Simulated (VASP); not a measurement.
A run of VASP 6.6.1 is set up as follows.

File INCAR:

```
PREC     = Accurate       # precision mode
ENCUT    = 600            # plane-wave cutoff, eV
EDIFF    = 1E-6           # SCF threshold, eV
ISMEAR   = 0              # smearing method
SIGMA    = 0.01           # smearing width, eV
LREAL    = False          # projectors in reciprocal space
LASPH    = True           # aspherical terms in the spheres
NELM     = 120            # most SCF steps
ALGO     = Normal         # electronic algorithm
ISIF     = 2              # what is computed and relaxed
LWAVE    = False          # write WAVECAR
LCHARG   = False          # write CHGCAR
GGA      = CA             # functional
NBANDS   = 15             # bands
GGA_COMPAT= False
```

Contents of KPOINTS:

```
Automatic mesh
0
Gamma
  4 4 4
```

Contents of POSCAR:

```
KF
1.0
    0.0000000000      2.9354014298      2.9354014298
    2.9354014298      0.0000000000      2.9354014298
    2.9354014298      2.9354014298      0.0000000000
K F
1 1
Direct
    0.0000000000      0.0000000000      0.0000000000
    0.2500000000      0.2500000000      0.2500000000
```

Potentials or basis: VASP PAW LDA potentials, release 64 (K_sv, F).

Run with:

```sh
$ cat potpaw_LDA.64/K_sv/POTCAR potpaw_LDA.64/F/POTCAR > POTCAR
$ mpirun -np 1 vasp_std > vasp.out
```

**Question.** Estimate the band gap on the k mesh.

**Answer.** 4.92 eV, indirect (least direct gap 5.15 eV).

**Question.** What does it give for the pressure?

**Answer.** -2.0 GPa.

Caveat: the k points lie up to 0.46 Å⁻¹ apart. A k mesh can miss the band edges.

Time and hardware: the LDA single point behind this (2 atoms in its input) took 10 s of wall time on one MPI rank of Intel Xeon 8259CL. The host was shared with other jobs.
